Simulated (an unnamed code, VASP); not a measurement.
One calculation of GaP, two programs

```
Ga P
1.0
    -3.88456    0.00000    0.00000
     0.00000    6.72826    0.00000
     1.94228   -1.12138   -6.43505
Ga P
4 4
Direct
  0.34662 0.78221 0.69325
  0.84662 0.28221 0.69325
  0.15338 0.71779 0.30675
  0.65338 0.21779 0.30675
  0.91374 0.97125 0.82748
  0.41374 0.47125 0.82748
  0.58626 0.52875 0.17252
  0.08626 0.02875 0.17252
```

Alike in both runs: task single point; functional PBE; k mesh 8 × 4 × 8; occupations gaussian, width 0.05 eV; no spin polarisation.

|  | VASP | unnamed code |
| --- | --- | --- |
| version | VASP 6.6.1 | unnamed code |
| potentials or method | VASP PAW PBE potentials, release 64 (Ga_d, P), cutoff 520 eV | scalar-relativistic, plane waves, PAW |
| valence electrons in the cell | 72 | 72 |

```tsv
	VASP	unnamed code	unnamed code less VASP
gap on the k mesh at the Fermi level (eV)	0.81	0.80	-0.007
least direct gap on the mesh (eV)	1.06	1.05	-0.006
pressure (GPa)	0.0	0.0	+0.04
traceless stress, the component that is largest in VASP (GPa)	-0.07	0.00	+0.067
rms of the force components (eV/Å)	0.016	0.001	-0.0148
```

Atom by atom the forces differ by 0.016 eV/Å (rms over components). The functional is the same, so the differences come from potentials, cutoffs and numerics.

Run times:

- unnamed code: 29 s of wall time on 1 thread of an AMD EPYC 7R13 (Zen 3), started by `dft run input.yaml --threads 1 --pin off --max-ram 2560MiB --backend cpu --events-out ev --progress --plain --runs-dir out`.

Each run was timed once on a host shared with other jobs, which can slow it. A run may also have computed things that aren't shown. The unnamed code was a development build.
